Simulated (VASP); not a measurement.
Input of a VASP 6.6.1 run:

File INCAR:

```
PREC = Accurate ; ENCUT = 600
EDIFF = 1E-6 ; ISMEAR = 0
SIGMA = 0.01 ; LREAL = F
LASPH = T ; NELM = 120
ALGO = Normal ; ISIF = 2
LWAVE = F ; LCHARG = F
GGA = PS ; NBANDS = 11
GGA_COMPAT = F
```

File KPOINTS:

```
regular mesh
0
Gamma
  3 3 3
```

The input POSCAR:

```
BN
1.0
    4.1120778886      0.0000000571      0.0000001824
    1.1410171286      2.2263452705      0.0000000392
    2.9710606487     -0.8190325536      2.0702172223
B N
1 1
Direct
    0.0000486500      0.0000486500      0.9999513500
    0.6666666667      0.6666666667      0.3333333333
```

Potentials or basis: VASP PAW PBE potentials, release 64 (B, N).

Launch:

```sh
$ cat potpaw_PBE.64/B/POTCAR potpaw_PBE.64/N/POTCAR > POTCAR
$ mpirun -np 1 vasp_std > vasp.out
```

Q: Predict the largest force.

A: 0.010 eV/Å.

Q: What does it give for the band gap on the k mesh?

A: 4.23 eV (least direct gap 4.44 eV).

Stress tensor (GPa, compression positive):
```
 0.42  0.14 -0.10
 0.14  0.65  0.10
-0.10  0.10  0.73
```

Caveat: the k points lie up to 1.01 Å⁻¹ apart; the PAW data sets were made with another functional, which shifts forces and pressure a little. A k mesh can miss the band edges.

The PBEsol single point behind this (2 atoms in its input) took 3.7 s on one MPI rank of AMD EPYC 7R43 (Zen 3). The host was shared with other jobs.
